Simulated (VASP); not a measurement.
Wanted: the native input for a VASP 6.6.1 run.

* Task: single point
* Functional: PBEsol
* Potentials or basis: VASP PAW PBE potentials, release 64 (Ba_sv)
* Cutoff: 500 eV
* k mesh: 14 × 14 × 14
* Occupations: gaussian, width 0.15 eV
* Spin: no spin polarisation
* Dipole correction: no
* Further INCAR settings: ALGO = Normal; EDIFF = 1e-06; NBANDS = 11

The structure of Ba lies in POSCAR:

```
Ba
1.0
   -2.5000000000      2.5000000000      2.4250000000
    2.5000000000     -2.5000000000      2.4250000000
    2.5000000000      2.5000000000     -2.4250000000
Ba
1
Direct
    0.0000000000      0.0000000000      0.0000000000
```

This cell differs from its parent crystal: strain +0.000 along x and y, -0.030 along z.

These files were run (other wordings do the same):

INCAR

```
PREC     = Accurate       # precision mode
ENCUT    = 500            # plane-wave cutoff, eV
EDIFF    = 1E-6           # SCF threshold, eV
ISMEAR   = 0              # smearing method
SIGMA    = 0.15           # smearing width, eV
LREAL    = F              # projectors in reciprocal space
LASPH    = T              # aspherical terms in the spheres
NELM     = 120            # most SCF steps
ALGO     = Normal         # electronic algorithm
ISIF     = 2              # what is computed and relaxed
LWAVE    = F              # write WAVECAR
LCHARG   = F              # write CHGCAR
GGA      = PS             # functional
NBANDS   = 11             # bands
GGA_COMPAT= F
```

KPOINTS

```
regular mesh
0
Gamma
  14 14 14
```

Potentials or basis: VASP PAW PBE potentials, release 64 (Ba_sv).

The run is started by

```console
$ cat potpaw_PBE.64/Ba_sv/POTCAR > POTCAR
$ mpirun -np 1 vasp_std > vasp.out
```

It gave:

```yaml
Pressure: -0.3 GPa
Band_gap_on_the_k_mesh: zero (bands 5 and 6 overlap by 1.05 eV)
```

Caveat: the cell differs from its parent crystal (strain +0.000 along x and y, -0.030 along z); the PAW data sets were made with another functional, which shifts forces and pressure a little; spin-orbit coupling is left out, which moves the levels of the heavy elements.

Run time: 34 s on 1 thread of Intel Xeon 8481C, with other jobs on the host, peak memory 0.29 GiB.
